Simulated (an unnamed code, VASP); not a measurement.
# NaH2: VASP beside the unnamed code

```
Na H
1.0
     0.00000    4.83208    4.83208
     2.41604    0.00000    2.41604
     2.41604    2.41604    0.00000
Na H
1 2
Direct
  0.00000 0.00000 0.00000
  0.25000 0.50000 0.50000
  0.75000 0.50000 0.50000
```

Alike in both runs: task relaxation of cell and atoms; functional PBE; k mesh 6 × 6 × 6; occupations gaussian, width 0.1 eV; no spin polarisation.

|  | VASP | unnamed code |
| --- | --- | --- |
| version | VASP 6.6.1 | unnamed code |
| potentials or method | VASP PAW PBE potentials, release 64 (Na_pv, H), cutoff 600 eV | scalar-relativistic, plane waves, PAW |
| valence electrons in the cell | 9 | 11 |

The unnamed code gave:

```
gap on the k mesh at the Fermi level, each at its own relaxed structure (eV) : none
relaxed volume (Å³/atom)                                                     : 11.58
relaxed cell length with the largest relative difference (Å)                 : 5.198
```

Task: What did VASP give for the same quantities?

Result: gap on the k mesh at the Fermi level, each at its own relaxed structure (eV): none; relaxed volume (Å³/atom): 12.08; relaxed cell length with the largest relative difference (Å): 5.259.

A gap of «none» marks a metal or a gap that the smearing closes. VASP's potentials hold 9 valence electrons a cell and the unnamed code's 11, so a difference there can come from the potentials and not from the codes.

The k mesh is coarse, so the values compare programs but aren't converged. Noted on VASP's run: the volume moved by over 15 %.

How long it took:

- unnamed code: 10 s of wall time on 2 threads of an Intel Xeon at 2.8 GHz (Skylake/Cascade Lake), started by `dft run input.yaml --threads 2 --pin off --max-ram 5120MiB --backend cpu --events-out ev --progress --plain --runs-dir out`.

Each time is that of a single run on a host shared with other jobs, which can slow it. The unnamed code's time covers its whole relaxation, of 16 steps. The unnamed code was a development build.
